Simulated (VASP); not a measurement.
# LiZnF3 (Pm-3m) in VASP: further runs

Runs on LiZnF3. Level: PBE. Tasks: relaxation of cell and atoms, single point.

Everything below comes from runs of VASP 6.6.1. Logs are shortened: lines on timing, memory, paths and dates and some standing lists are left out, and cuts for length are marked.

## Step 1: The cell of the first run

It takes space group Pm-3m (No. 221, cubic). Conventional cell: a = 3.982 Å, b = 3.982 Å, c = 3.982 Å, α = 90.00°, β = 90.00°, γ = 90.00°. Li (site symmetry m-3m) has 6 F at 1.99 Å within 2.6 Å. Within 3.7 Å of Zn (site symmetry m-3m) lie 12 F at 2.82 Å and 8 Li at 3.45 Å. F (site symmetry 4/mmm) has 2 Li at 1.99 Å within 2.6 Å.

The cell was generated, and may not be a known phase.

## Step 2: Relaxation of cell and atoms, PBE

Contents of INCAR:

```
SYSTEM = LiZnF3
PREC = Accurate ; ENCUT = 750
EDIFF = 1E-7 ; ISMEAR = 0
SIGMA = 0.15 ; LREAL = .False.
LASPH = .True. ; NELM = 120
ALGO = Normal ; ISIF = 3
LWAVE = .False. ; LCHARG = .False.
GGA = PE ; IBRION = 2
NSW = 36 ; EDIFFG = -0.08
GGA_COMPAT = .False. ; NELMIN = 4
```

Contents of KPOINTS:

```
Automatic mesh
0
Gamma
  3 3 3
  0 0 0
```

Contents of POSCAR:

```
LiZnF3
1.0
    3.9817019500      0.0000000000      0.0000000000
    0.0000000000      3.9817019500      0.0000000000
    0.0000000000      0.0000000000      3.9817019500
Li Zn F
1 1 3
Direct
    0.5000000000      0.5000000000      0.5000000000
    0.0000000000      0.0000000000      0.0000000000
    0.5000000000      0.0000000000      0.5000000000
    0.0000000000      0.5000000000      0.5000000000
    0.5000000000      0.5000000000      0.0000000000
```

Potentials or basis: VASP PAW PBE potentials, release 64 (Li_sv, Zn, F).

Command:

```
> cat potpaw_PBE.64/Li_sv/POTCAR potpaw_PBE.64/Zn/POTCAR potpaw_PBE.64/F/POTCAR > POTCAR
> mpirun -np 1 vasp_std > vasp.out
```

OUTCAR:

```text
SYSTEM = LiZnF3
   PREC = Accurate
   ENCUT = 750
   EDIFF = 1E-7
   ISMEAR = 0
   LREAL = .False.
   LASPH = .True.
   NELM = 120
   ISIF = 3
   GGA = PE
   IBRION = 2
   NSW = 36
   EDIFFG = -0.08
   NELMIN = 4

 ion  position               nearest neighbor table
   1  0.500  0.500  0.500-   3 1.99   4 1.99   5 1.99   5 1.99   3 1.99   4 1.99
   2  0.000  0.000  0.000-
   3  0.500  0.000  0.500-   1 1.99   1 1.99
   4  0.000  0.500  0.500-   1 1.99   1 1.99
   5  0.500  0.500  0.000-   1 1.99   1 1.99

  LATTYP: Found a simple cubic cell.
 ALAT       =     3.9817019500

  Lattice vectors:

 A1 = (   3.9817019500,   0.0000000000,   0.0000000000)
 A2 = (   0.0000000000,   3.9817019500,   0.0000000000)
 A3 = (   0.0000000000,   0.0000000000,   3.9817019500)

Analysis of symmetry for initial positions (statically):
=====================================================================
 Subroutine PRICEL returns:
 Original cell was already a primitive cell.

 Routine SETGRP: Setting up the symmetry group for a
 simple cubic supercell.

 Subroutine GETGRP returns: Found 48 space group operations
 (whereof 48 operations were pure point group operations)
 out of a pool of 48 trial point group operations.

The static configuration has the point symmetry O_h .

Analysis of symmetry for dynamics (positions and initial velocities):
=====================================================================
 Subroutine PRICEL returns:
 Original cell was already a primitive cell.

 Routine SETGRP: Setting up the symmetry group for a
 simple cubic supercell.

 Subroutine GETGRP returns: Found 48 space group operations
 (whereof 48 operations were pure point group operations)
 out of a pool of 48 trial point group operations.

The dynamic configuration has the point symmetry O_h .

 Subroutine INISYM returns: Found 48 space group operations
 (whereof 48 operations are pure point group operations),
 and found     1 'primitive' translations

----------------------------------------------------------------------------------------

                                     Primitive cell

  volume of cell :      63.1257

  direct lattice vectors                    reciprocal lattice vectors
     3.981701950  0.000000000  0.000000000     0.251148884  0.000000000  0.000000000
     0.000000000  3.981701950  0.000000000     0.000000000  0.251148884  0.000000000
     0.000000000  0.000000000  3.981701950     0.000000000  0.000000000  0.251148884

  length of vectors
     3.981701950  3.981701950  3.981701950     0.251148884  0.251148884  0.251148884

  position of ions in fractional coordinates (direct lattice)
     0.500000000  0.500000000  0.500000000
     0.000000000  0.000000000  0.000000000
     0.500000000  0.000000000  0.500000000
     0.000000000  0.500000000  0.500000000
     0.500000000  0.500000000  0.000000000

  ion indices of the primitive-cell ions
   primitive index   ion index
                 1           1
                 2           2
                 3           3
                 4           4
                 5           5

----------------------------------------------------------------------------------------

 KPOINTS: Automatic mesh

Automatic generation of k-mesh.
 Grid dimensions read from file:
 generate k-points for:    3    3    3

 Generating k-lattice:

  Cartesian coordinates                     Fractional coordinates (reciprocal lattice)
     0.083716295  0.000000000  0.000000000     0.333333333  0.000000000  0.000000000
     0.000000000  0.083716295  0.000000000     0.000000000  0.333333333  0.000000000
     0.000000000  0.000000000  0.083716295     0.000000000  0.000000000  0.333333333

  Length of vectors
     0.083716295  0.083716295  0.083716295

  Shift w.r.t. Gamma in fractional coordinates (k-lattice)
     0.000000000  0.000000000  0.000000000

 Subroutine IBZKPT returns following result:
 ===========================================

 Found      4 irreducible k-points:

 Following reciprocal coordinates:
            Coordinates               Weight
  0.000000  0.000000  0.000000      1.000000
  0.333333  0.000000  0.000000      6.000000
  0.333333  0.333333  0.000000     12.000000
  0.333333  0.333333  0.333333      8.000000
   k-points           NKPTS =      4   k-points in BZ     NKDIM =      4   number of bands    NBANDS=     22
   number of dos      NEDOS =    301   number of ions     NIONS =      5
   total plane-waves  NPLWV =  46656
   dimension x,y,z NGX =    36 NGY =   36 NGZ =   36
   dimension x,y,z NGXF=    72 NGYF=   72 NGZF=   72
   ions per type =               1   1   3
   NGX,Y,Z   is equivalent  to a cutoff of  15.03, 15.03, 15.03 a.u.
   NGXF,Y,Z  is equivalent  to a cutoff of  30.06, 30.06, 30.06 a.u.
 SYSTEM =  LiZnF3
   PREC   = accura    normal or accurate (medium, high low for compatibility)
   ISTART =      0    job   : 0-new  1-cont  2-samecut
   ICHARG =      2    charge: 1-file 2-atom 10-const
   ISPIN  =      1    spin polarized calculation?
   LNONCOLLINEAR =      F non collinear calculations
   LSORBIT =      F    spin-orbit coupling
   LASPH  =      T    aspherical Exc in radial PAW
   ENCUT  =  750.0 eV  55.12 Ry    7.42 a.u.   8.89  8.89  8.89*2*pi/ulx,y,z
   NELM   =    120;   NELMIN=  4; NELMDL= -5     # of ELM steps
   EDIFF  = 0.1E-06   stopping-criterion for ELM
   LREAL  =      F    real-space projection
   EDIFFG = -.8E-01   stopping-criterion for IOM
   NSW    =     36    number of steps for IOM
   IBRION =      2    ionic relax: 0-MD 1-quasi-New 2-CG
   NFREE  =      1    steps in history (QN), initial steepest desc. (CG)
   ISIF   =      3    stress and relaxation
   ISYM   =      2    0-nonsym 1-usesym 2-fastsym
   POTIM  = 0.5000    time-step for ionic-motion
   TEBEG  =    0.0;   TEEND  =   0.0 temperature during run
   PSTRESS=    0.0 pullay stress
   NELECT =      36.0000    total number of electrons
   NUPDOWN=      -1.0000    fix difference up-down
   EMIN   =  10.00;   EMAX   =-10.00  energy-range for DOS
   EFERMI =   0.00;   METHOD = LEGACY
   ISMEAR =     0;   SIGMA  =   0.15  broadening in eV -4-tet -1-fermi 0-gaus
   EFERMI_NEDOS =   21; number of points for ismear=-14 and -15
   IALGO  =     38    algorithm
   IMIX   =      4    mixing-type and parameters
     AMIX     =   0.40;   BMIX     =  1.00
     AMIX_MAG =   1.60;   BMIX_MAG =  1.00
  volume/ion in A,a.u.               =      12.63        85.20
  Fermi-wavevector in a.u.,A,eV,Ry     =   1.357605  2.565502 25.076798  1.843093
  Thomas-Fermi vector in A             =   2.484510
   LORBIT       =      0    0 simple, 1 ext, 2 COOP (PROOUT), +10 PAW based schemes
   GGA     = PE    functional components
   LHFCALC =     F    Hartree Fock is set to
   AEXX    =    0.0000 exact exchange contribution
   IVDW    =     0    specifies the selected vdW correction
   LEPSILON=     F    determine dielectric tensor
   LRPA    =     F    only Hartree local field effects (RPA)
 conjugate gradient relaxation of ions
 non-spin polarized calculation
 Gauss-broadening in eV      SIGMA  =   0.15
  energy-cutoff  :      750.00
  volume of cell :       63.13
 maximum number of plane-waves:      2950
 NGX is ok and might be reduce to    36
   NGX = 17   NGY = 17   NGZ = 17

--------------------------------------- Ionic step        1  -------------------------------------------

 number of electron      36.0000012 magnetization

 Free energy of the ion-electron system (eV)
  ---------------------------------------------------
  ext. energy  EPLUGINS =         0.00000000
  ---------------------------------------------------
  free energy    TOTEN  =       -17.90456549 eV

  energy without entropy =      -17.89590971  energy(sigma->0) =      -17.90023760

 E-fermi :  -2.0109     XC(G=0):  -9.4009

 val. band max:       -2.2497197104   @ k =   0.3333   0.3333   0.3333
 cond. band min:      -1.9499732416   @ k =   0.0000   0.0000   0.0000
 fundamental gap:      0.2997464689
 Fermi energy:        -2.0109425970

 k-point     1 :       0.0000    0.0000    0.0000
  band No.  band energies     occupation
      1     -42.5702      2.00000
      2     -21.9991      2.00000
      3     -21.3596      2.00000
      4     -21.3596      2.00000
      5      -7.4849      2.00000
      6      -7.4849      2.00000
[... 14 lines left out ...]
     21       8.1361      0.00000
     22       8.1361      0.00000

 k-point     2 :       0.3333    0.0000    0.0000
  band No.  band energies     occupation
      1     -42.5691      2.00000
      2     -21.8653      2.00000
      3     -21.5175      2.00000
      4     -21.3524      2.00000
      5      -7.5199      2.00000
      6      -7.4903      2.00000
[... 164 lines left out ...]
 POSITION                                       TOTAL-FORCE (eV/Angst)
 -----------------------------------------------------------------------------------
      1.83002      1.83002      1.83002         0.000000      0.000000      0.000000
      0.00000      0.00000      0.00000         0.000000      0.000000      0.000000
      1.83002      0.00000      1.83002         0.000000     -0.000000      0.000000
      0.00000      1.83002      1.83002        -0.000000      0.000000      0.000000
      1.83002      1.83002     -0.00000        -0.000000      0.000000      0.000000
 -----------------------------------------------------------------------------------
    total drift:                                0.000000      0.000000      0.000000

  FREE ENERGIE OF THE ION-ELECTRON SYSTEM (eV)
  ---------------------------------------------------
  free  energy   TOTEN  =       -18.6968099651 eV

  energy  without entropy=      -18.6968092207  energy(sigma->0) =      -18.69680959

--------------------------------------- Ionic step        4  -------------------------------------------

 number of electron      36.0000008 magnetization

 Free energy of the ion-electron system (eV)
  ---------------------------------------------------
  ext. energy  EPLUGINS =         0.00000000
  ---------------------------------------------------
  free energy    TOTEN  =       -18.70131667 eV

  energy without entropy =      -18.70131652  energy(sigma->0) =      -18.70131659

 E-fermi :  -0.0697     XC(G=0): -10.7833

 val. band max:       -0.6190424200   @ k =   0.3333   0.3333   0.3333
 cond. band min:       0.4209854570   @ k =   0.0000   0.0000   0.0000
 fundamental gap:      1.0400278770
 Fermi energy:        -0.0696850397

 k-point     1 :       0.0000    0.0000    0.0000
  band No.  band energies     occupation
      1     -40.4361      2.00000
      2     -21.2520      2.00000
      3     -20.0419      2.00000
      4     -20.0419      2.00000
      5      -5.2197      2.00000
      6      -5.2197      2.00000
[... 14 lines left out ...]
     21      12.0828      0.00000
     22      12.0828      0.00000

 k-point     2 :       0.3333    0.0000    0.0000
  band No.  band energies     occupation
      1     -40.4316      2.00000
      2     -21.0062      2.00000
      3     -20.3682      2.00000
      4     -20.0222      2.00000
      5      -5.3560      2.00000
      6      -5.3514      2.00000
[... 77 lines left out ...]
 VOLUME and BASIS-vectors are now :
 -----------------------------------------------------------------------------
  energy-cutoff  :      750.00
  volume of cell :       47.98
      direct lattice vectors                 reciprocal lattice vectors
     3.633695763  0.000000000 -0.000000000     0.275201906  0.000000000 -0.000000000
    -0.000000000  3.633695763 -0.000000000    -0.000000000  0.275201906  0.000000000
     0.000000000 -0.000000000  3.633695763     0.000000000  0.000000000  0.275201906

 POSITION                                       TOTAL-FORCE (eV/Angst)
 -----------------------------------------------------------------------------------
      1.81685      1.81685      1.81685         0.000000      0.000000     -0.000000
      0.00000      0.00000      0.00000         0.000000      0.000000     -0.000000
      1.81685      0.00000      1.81685         0.000000     -0.000000     -0.000000
      0.00000      1.81685      1.81685        -0.000000     -0.000000     -0.000000
      1.81685      1.81685     -0.00000        -0.000000      0.000000      0.000000
 -----------------------------------------------------------------------------------
    total drift:                                0.000000      0.000000      0.000000

  FREE ENERGIE OF THE ION-ELECTRON SYSTEM (eV)
  ---------------------------------------------------
  free  energy   TOTEN  =       -18.7013166693 eV

  energy  without entropy=      -18.7013165199  energy(sigma->0) =      -18.70131659

 reached required accuracy - stopping structural energy minimisation
```

It took 48 s on 1 thread of Intel Xeon 8481C, shared host; peak memory 0.21 GiB.

What came out:

| Quantity | Value |
| --- | --- |
| Free energy | -18.7013 eV |
| Relaxed volume | 9.60 Å³/atom |
| Relaxed cell | a = 3.634 Å, b = 3.634 Å, c = 3.634 Å, α = 90.00°, β = 90.00°, γ = 90.00° |
| Space group after relaxing (to 0.1 Å) | Pm-3m (No. 221) |
| Energy gained by relaxing | 159.4 meV/atom |
| Ionic steps | 4 |
| Pressure after relaxing | 0.3 GPa |
| Band gap on the k mesh | 1.04 eV (least direct gap 1.20 eV) |

Step by step:
```csv
step,energy change (eV),largest force (eV/Å),pressure (GPa),volume (Å³)
1,0.0000,0.0000,-13.20,63.13
2,-0.6288,0.0000,-8.11,54.09
3,-0.7922,0.0000,-1.59,49.03
4,-0.7968,0.0000,0.27,47.98
```

Final structure:
```
CELL_PARAMETERS angstrom
3.63370 0.00000 0.00000
0.00000 3.63370 0.00000
0.00000 0.00000 3.63370
ATOMIC_POSITIONS crystal
Li 0.50000 0.50000 0.50000
Zn 0.00000 0.00000 0.00000
F 0.50000 0.00000 0.50000
F 0.00000 0.50000 0.50000
F 0.50000 0.50000 0.00000
```

Levels at points of the mesh, in eV from the valence-band top:
```csv
k point,band 16,band 17,band 18,band 19,band 20,band 21
"(0.00, 0.00, 0.00)",-0.16,-0.16,-0.16,1.04,12.70,12.70
```

Caveat: the k points lie up to 0.58 Å⁻¹ apart in the final cell; the volume moved by over 15 % at a fixed basis, so the end points are rough; an odd mesh through Γ misses points on the zone boundary, where band edges can lie.

## Step 3: Relaxation of cell and atoms, PBE

This run uses another cell than the first one, of 9.95 Å³/atom.

Contents of INCAR:

```
SYSTEM = LiZnF3
  ALGO = Normal
  EDIFF = 1E-7
  EDIFFG = -0.08
  ENCUT = 750
  GGA = PE
  GGA_COMPAT = .False.
  IBRION = 2
  ISIF = 3
  ISMEAR = 0
  LASPH = .True.
  LCHARG = .False.
  LREAL = .False.
  LWAVE = .False.
  NELM = 120
  NELMIN = 4
  NSW = 36
  PREC = Accurate
  SIGMA = 0.15
```

Contents of KPOINTS:

```
k-points
0
Gamma
  3 3 3
  0 0 0
```

Contents of POSCAR:

```
LiZnF3
1.0
    3.6776239500      0.0000000000      0.0000000000
    0.0000000000      3.6776239500      0.0000000000
    0.0000000000      0.0000000000      3.6776239500
Li Zn F
1 1 3
Direct
    0.5000000000      0.5000000000      0.5000000000
    0.0000000000      0.0000000000      0.0000000000
    0.5000000000      0.0000000000      0.0000000000
    0.0000000000      0.5000000000      0.0000000000
    0.0000000000      0.0000000000      0.5000000000
```

Potentials or basis: VASP PAW PBE potentials, release 64 (Li_sv, Zn, F).

Command:

```
> cat potpaw_PBE.64/Li_sv/POTCAR potpaw_PBE.64/Zn/POTCAR potpaw_PBE.64/F/POTCAR > POTCAR
> mpirun -np 1 vasp_std > vasp.out
```

Wall time 80 s (1 thread of Intel Xeon (Emerald Rapids), shared host); peak memory 0.21 GiB.

It converged, with:

* Free energy: -19.9943 eV
* Relaxed volume: 13.00 Å³/atom
* Relaxed cell: a = 4.020 Å, b = 4.020 Å, c = 4.020 Å, α = 90.00°, β = 90.00°, γ = 90.00°
* Space group after relaxing (to 0.1 Å): Pm-3m (No. 221)
* Energy gained by relaxing: 291.7 meV/atom
* Ionic steps: 3
* Pressure after relaxing: 0.4 GPa
* Band gap on the k mesh: 3.67 eV (least direct gap 5.27 eV)

The path:
```csv
step,energy change (eV),largest force (eV/Å),pressure (GPa),volume (Å³)
1,0.0000,0.0000,38.68,49.74
2,-1.4138,0.0000,-3.65,69.11
3,-1.4587,0.0000,0.44,64.98
```

Final structure:
```cif
data_structure
_symmetry_space_group_name_H-M 'P 1'
_symmetry_Int_Tables_number 1
_cell_length_a 4.0202
_cell_length_b 4.0202
_cell_length_c 4.0202
_cell_angle_alpha 90.000
_cell_angle_beta 90.000
_cell_angle_gamma 90.000
_cell_volume 64.98
loop_
_atom_site_label
_atom_site_type_symbol
_atom_site_fract_x
_atom_site_fract_y
_atom_site_fract_z
_atom_site_occupancy
Li1 Li 0.50000 0.50000 0.50000 1
Zn1 Zn 0.00000 0.00000 0.00000 1
F1 F 0.50000 0.00000 0.00000 1
F2 F 0.00000 0.50000 0.00000 1
F3 F 0.00000 0.00000 0.50000 1
```

Levels at points of the mesh, in eV from the valence-band top:
| k point | band 14 | band 15 | band 16 | band 17 | band 18 | band 19 | band 20 | band 21 | band 22 |
| --- | --- | --- | --- | --- | --- | --- | --- | --- | --- |
| (0.00, 0.00, 0.00) | -1.67 | -1.67 | -1.60 | -1.60 | -1.60 | 3.67 | 8.03 | 11.29 | 11.29 |

Caveat: the k points lie up to 0.52 Å⁻¹ apart in the final cell; the volume moved by over 15 % at a fixed basis, so the end points are rough; an odd mesh through Γ misses points on the zone boundary, where band edges can lie.

## Step 4: Single point, PBE

This run uses another cell than the first one, of 13.05 Å³/atom.

Contents of INCAR:

```
PREC = Accurate
ENCUT = 750
EDIFF = 1E-6
ISMEAR = 0
SIGMA = 0.15
LREAL = False
LASPH = True
NELM = 120
ALGO = Normal
ISIF = 2
LWAVE = False
LCHARG = False
GGA = PE
NBANDS = 26
GGA_COMPAT = False
```

Contents of KPOINTS:

```
Automatic mesh
0
Gamma
  3 3 3
```

Edit POSCAR of step 3 so:

```diff
@@ -2,5 +2,5 @@
 1.0
-    3.6776239500      0.0000000000      0.0000000000
-    0.0000000000      3.6776239500      0.0000000000
-    0.0000000000      0.0000000000      3.6776239500
+    4.0256001748      0.0000000000      0.0000000000
+    0.0000000000      4.0256001748      0.0000000000
+    0.0000000000      0.0000000000      4.0256001748
 Li Zn F
```

Command:

```
> cat potpaw_PBE.64/Li_sv/POTCAR potpaw_PBE.64/Zn/POTCAR potpaw_PBE.64/F/POTCAR > POTCAR
> mpirun -np 1 vasp_std > vasp.out
```

It took 11 s on 1 thread of Intel Xeon 8481C, shared host; peak memory 0.21 GiB.

Results (log left out):

| Quantity | Value |
| --- | --- |
| Free energy | -20.0460 eV |
| Pressure | 0.3 GPa |
| Band gap on the k mesh | 3.67 eV (least direct gap 5.25 eV) |

Levels at points of the mesh, in eV from the valence-band top:
| k point | band 15 | band 16 | band 17 | band 18 | band 19 | band 20 | band 21 | band 22 |
| --- | --- | --- | --- | --- | --- | --- | --- | --- |
| (0.00, 0.00, 0.00) | -1.65 | -1.58 | -1.58 | -1.58 | 3.67 | 8.01 | 11.28 | 11.28 |

Caveat: the k points lie up to 0.52 Å⁻¹ apart; an odd mesh through Γ misses points on the zone boundary, where band edges can lie.

## Step 5: The runs side by side

```tsv
task	cell	gap on the mesh (eV)	pressure (GPa)	relaxed volume (Å³/atom)
relaxation of cell and atoms	relaxed from a = 3.982 Å, 5 atoms, atomic positions A	1.04	0.3	9.60
relaxation of cell and atoms	relaxed from a = 3.678 Å, 5 atoms, atomic positions B	3.67	0.4	13.00
single point	a = 4.026 Å, 5 atoms, atomic positions B	3.67	0.3	-
```

Alike in all rows: level PBE; potentials or basis VASP PAW PBE potentials, release 64 (Li_sv, Zn, F); no spin polarisation; k mesh 3 × 3 × 3; cutoff (eV) 750; smearing gaussian 0.15 eV.

Caveats: all runs use coarse meshes; an odd mesh through Γ misses points on the zone boundary, where band edges can lie; the volume moved by over 15 % at a fixed basis, so the end points are rough (at least some runs).

Total energies depend on the potentials used, so only differences within one code and one set of settings carry meaning.
